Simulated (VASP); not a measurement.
Here is a VASP 6.6.1 calculation.

The input INCAR:

```
PREC = Accurate ; ENCUT = 500
EDIFF = 1E-6 ; ISMEAR = 0
SIGMA = 0.1 ; LREAL = False
LASPH = True ; NELM = 120
ALGO = Normal ; ISIF = 2
LWAVE = False ; LCHARG = False
GGA = PE ; NBANDS = 43
GGA_COMPAT = False
```

KPOINTS

```
Automatic mesh
0
Gamma
  3 3 3
```

POSCAR

```
Si3Sn4
1.0
    4.2098512019      2.4305587247      2.6512904113
   -4.2098512019      2.4305587247      2.6512904113
    0.0000000000     -4.8611174493      2.6512904113
Si Sn
3 4
Direct
    0.6100265352      0.3899734648      0.0000000000
    0.0000000000      0.6100265352      0.3899734648
    0.3899734648      0.0000000000      0.6100265352
    0.2338979682      0.7661020318      0.0000000000
    0.0000000000      0.2338979682      0.7661020318
    0.7661020318      0.0000000000      0.2338979682
    0.5000000000      0.5000000000      0.5000000000
```

Potentials or basis: VASP PAW PBE potentials, release 64 (Si, Sn_d).

Run with:

```console
$ cat potpaw_PBE.64/Si/POTCAR potpaw_PBE.64/Sn_d/POTCAR > POTCAR
$ mpirun -np 1 vasp_std > vasp.out
```

Question: What does it give for the pressure?

Answer: 0.5 GPa.

Question: Predict the largest force.

Answer: 0.055 eV/Å.

Question: What does it give for the band gap on the k mesh?

Answer: Zero (bands 34 and 35 overlap by 0.89 eV).

Stress tensor (GPa, compression positive):
```
 0.82  0.00  0.00
 0.00  0.82  0.00
 0.00  0.00 -0.02
```

Caveat: the k points lie up to 0.39 Å⁻¹ apart, too coarse for converged energies and pressures of a metal; spin-orbit coupling is left out, which moves the levels of the heavy elements.

Run time: the PBE single point behind this (7 atoms in its input) took 37 s of wall time on one MPI rank of Intel Xeon 8481C. The host was shared with other jobs.
